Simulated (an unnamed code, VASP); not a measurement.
# Two plane-wave programs on NaScSe2

The input INCAR:

```
ALGO = Normal ; EDIFF = 1E-6
ENCUT = 520 ; GGA = PE
ISIF = 2 ; ISMEAR = -1
LASPH = True ; LCHARG = False
LREAL = False ; LWAVE = False
NBANDS = 23 ; NELM = 80
PREC = Accurate ; SIGMA = 0.02
```

Contents of KPOINTS:

```
k-points
0
Gamma
  6 6 6
```

POSCAR

```
NaScSe2
1.0
    4.0046071643      0.0000000000      0.0000000000
    0.0000000000      4.0046071643      0.0000000000
    0.0000000000      0.0000000000      5.4275684717
Na Se Sc
1 2 1
Direct
    0.0000000000      0.0000000000      0.0000000000
    0.0000000000      0.0000000000      0.5000000000
    0.5000000000      0.5000000000      0.0000000000
    0.5000000000      0.5000000000      0.5000000000
```

Input for the unnamed code:

```yaml
crystal:
  lattice:
    - [4.0046071643, 0.0, 0.0]
    - [0.0, 4.0046071643, 0.0]
    - [0.0, 0.0, 5.4275684717]
  atoms:
    - { symbol: Na, position: [0.0, 0.0, 0.0] }
    - { symbol: Se, position: [0.0, 0.0, 0.5] }
    - { symbol: Sc, position: [0.5, 0.5, 0.5] }
    - { symbol: Se, position: [0.5, 0.5, 0.0] }
kpoints:
  mp_grid: { grid: [6, 6, 6] }
  band_path:
    path:
      - [[0.0, 0.0, 0.0], [4.779308387163e-52, 0.5, 1.251899973101e-34], [0.5, 0.5, -3.461135219751e-34], [0.0, 0.0, 0.0], [3.634861822428e-51, 4.340270392182e-51, 0.5], [3.634861822428e-51, 0.5, 0.5], [0.5, 0.5, 0.5], [3.634861822428e-51, 4.340270392182e-51, 0.5]]
      - [[4.779308387163e-52, 0.5, 1.251899973101e-34], [3.634861822428e-51, 0.5, 0.5]]
      - [[0.5, 0.5, -3.461135219751e-34], [0.5, 0.5, 0.5]]
    npoints: 10
hamiltonian:
  xc: pbe
scf:
  occupations: { method: fermi_dirac, width: 0.02 }
  n_extra_bands: 5
output:
  forces: true
  stress: true
  eigenvalues: true
  write_density: true
  write_potential: true
  elf: true
  volumetric_format: npy
```

Alike in both runs: task single point; functional PBE; k mesh 6 × 6 × 6; occupations fermi-dirac, width 0.02 eV; no spin polarisation.

|  | VASP | unnamed code |
| --- | --- | --- |
| version | VASP 6.6.1 | unnamed code |
| potentials or method | VASP PAW PBE potentials, release 64 (Na_pv, Se, Sc_sv) | plane waves, PAW |
| plane-wave cutoff (eV) | 520 | 420 |
| valence electrons in the cell | 30 | 52 |

```csv
,VASP,unnamed code,unnamed code less VASP
pressure (GPa),1.1,1.0,-0.16
```

VASP's potentials hold 30 valence electrons a cell and the unnamed code's 52, so a difference there can come from the potentials and not from the codes.

Time and hardware:

- unnamed code: 6.8 s of wall time on 2 threads of an Arm Neoverse V1, started by `dft run input.yaml --threads 2 --pin off --max-ram 2211MiB --backend cpu --events-out ev --progress --plain --runs-dir out`.

Each run was timed once on a host shared with other jobs, which can slow it. A run may also have computed things that aren't shown. The unnamed code was a development build.
